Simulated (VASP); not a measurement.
Input of a VASP 6.6.1 run:

Contents of INCAR:

```
SYSTEM = W
ALGO = Normal ; EDIFF = 1E-8
ENCUT = 400 ; GGA = CA
GGA_COMPAT = .FALSE. ; ISIF = 2
ISMEAR = -1 ; LASPH = .TRUE.
LCHARG = .FALSE. ; LEFG = .TRUE.
LREAL = .FALSE. ; LWAVE = .FALSE.
NBANDS = 13 ; NELM = 120
PREC = Accurate ; SIGMA = 0.05
```

File KPOINTS:

```
k-points
0
G
  14 14 14
  0 0 0
```

POSCAR

```
W
1.0
   -0.0203000000      2.0198500000      2.0198500000
    2.0198500000     -0.0203000000      2.0198500000
    2.0198500000      2.0198500000     -0.0203000000
W
1
Direct
    0.0000000000      0.0000000000      0.0000000000
```

Potentials or basis: VASP PAW LDA potentials, release 64 (W_sv).

Command:

```sh
$ cat potpaw_LDA.64/W_sv/POTCAR > POTCAR
$ mpirun -np 1 vasp_std > vasp.out
```

(1) What does it give for the pressure?

(2) Predict the band gap on the k mesh.

## Answers

(1) -16.3 GPa.

(2) zero (bands 7 and 8 overlap by 3.66 eV).

Caveat: the cell differs from its parent crystal (equal xy, yz and zx shear strains of -1 %); the cell stands under tension; without QUAD_EFG the Cq values of the log hold for a quadrupole moment of 1 mb, not for the nuclei; spin-orbit coupling is left out, which moves the levels of the heavy elements.

The VASP run behind this took 44 s of wall time on one MPI rank of Intel Xeon 8481C. The host was shared with other jobs.
